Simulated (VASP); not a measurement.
A run of VASP 6.6.1 is set up as follows.

File INCAR:

```
SYSTEM = TePb
PREC     = Accurate       ! precision mode
ENCUT    = 500            ! plane-wave cutoff, eV
EDIFF    = 1E-6           ! SCF threshold, eV
ISMEAR   = 0              ! smearing method
SIGMA    = 0.02           ! smearing width, eV
LREAL    = .False.        ! projectors in reciprocal space
LASPH    = .True.         ! aspherical terms in the spheres
NELM     = 120            ! most SCF steps
ALGO     = Normal         ! electronic algorithm
ISIF     = 2              ! what is computed and relaxed
LWAVE    = .False.        ! write WAVECAR
LCHARG   = .False.        ! write CHGCAR
GGA      = PE             ! functional
NBANDS   = 17             ! bands
GGA_COMPAT= .False.
```

KPOINTS

```
Automatic mesh
0
Gamma
  8 8 8
  0 0 0
```

Contents of POSCAR:

```
TePb
1.0
    0.0000000000      3.1738191248      3.1738191248
    3.1738191248      0.0000000000      3.1738191248
    3.1738191248      3.1738191248      0.0000000000
Te Pb
1 1
Direct
    0.5000000000      0.5000000000      0.5000000000
    0.0000000000      0.0000000000      0.0000000000
```

Potentials or basis: VASP PAW PBE potentials, release 64 (Te, Pb_d).

The run is started by

```bash
$ cat potpaw_PBE.64/Te/POTCAR potpaw_PBE.64/Pb_d/POTCAR > POTCAR
$ mpirun -np 1 vasp_std > vasp.out
```

(1) Predict the band gap on the k mesh.

(2) Estimate the pressure.

Answers

(1) 0.61 eV.

(2) 5.0 GPa.

Caveat: the cell stands under pressure; spin-orbit coupling is left out, which moves the levels of the heavy elements.

Cost: the PBE single point behind this (2 atoms in its input) took 33 s on one MPI rank of Intel Xeon (Emerald Rapids). The host was shared, so the time is rough.
